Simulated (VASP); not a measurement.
V3F:

```xyz
8
Lattice="5.2404 0.0000 0.0000 -2.6202 4.5383 0.0000 0.0000 0.0000 4.2062" Properties=species:S:1:pos:R:3 pbc="T T T"
V     2.6202    3.0225    1.0516
V    -1.3075    3.7804    3.1547
V     1.3127    0.7579    1.0516
V     0.0000    1.5158    3.1547
V     3.9277    0.7579    1.0516
V     1.3075    3.7804    3.1547
F     0.0000    3.0255    1.0516
F     2.6202    1.5128    3.1547
```

```yaml
Program: VASP 6.6.1
Task: relaxation of cell and atoms
Functional: PBE
Potentials_or_basis: VASP PAW PBE potentials, release 64 (V_sv, F)
Cutoff: 600 eV
k_mesh: 6 × 6 × 4
Occupations: gaussian, width 0.1 eV
Spin: no spin polarisation
```

At the start: pressure 4.7 GPa; volume 12.50 Å³/atom.

Problem. Where does the relaxation end?

Solution. Over 7 steps the energy falls by 58.9 meV/atom and the volume is 13.35 Å³/atom (+6.8 %); space group P6_3/mmc (No. 194, to 0.1 Å) before and after.

The path:
| step | energy change (eV) | largest force (eV/Å) | pressure (GPa) | volume (Å³) |
| --- | --- | --- | --- | --- |
| 1 | 0.0000 | 1.1252 | 4.67 | 100.04 |
| 2 | -0.3415 | 0.6826 | -1.44 | 105.40 |
| 3 | -0.3959 | 0.4707 | -3.87 | 108.64 |
| 4 | -0.4336 | 0.3660 | 3.15 | 105.11 |
| 5 | -0.4653 | 0.0065 | 0.18 | 106.47 |
| 6 | -0.4687 | 0.0009 | 0.10 | 106.63 |
| 7 | -0.4716 | 0.0074 | 0.07 | 106.83 |

Final structure:
```
V F
1.0
     5.36920    0.00000    0.00000
    -2.68460    4.64986    0.00000
     0.00000    0.00000    4.27913
V F
6 2
Cartesian
  2.6846 3.2164 1.0698
  -1.4431 3.9331 3.2093
  1.2414 0.7168 1.0698
  0.0000 1.4335 3.2093
  4.1277 0.7168 1.0698
  1.4431 3.9331 3.2093
  0.0000 3.0999 1.0698
  2.6846 1.5500 3.2093
```

Caveat: the k points lie up to 0.37 Å⁻¹ apart in the final cell; the run has no spin polarisation.

Timing: the PBE cell relaxation behind this (8 atoms in its input) needed 6.6 min of wall time on one MPI rank of Intel Xeon 6975P-C (Granite Rapids). Command: `mpirun -np 1 vasp_std > vasp.out`. The host was shared with other jobs.
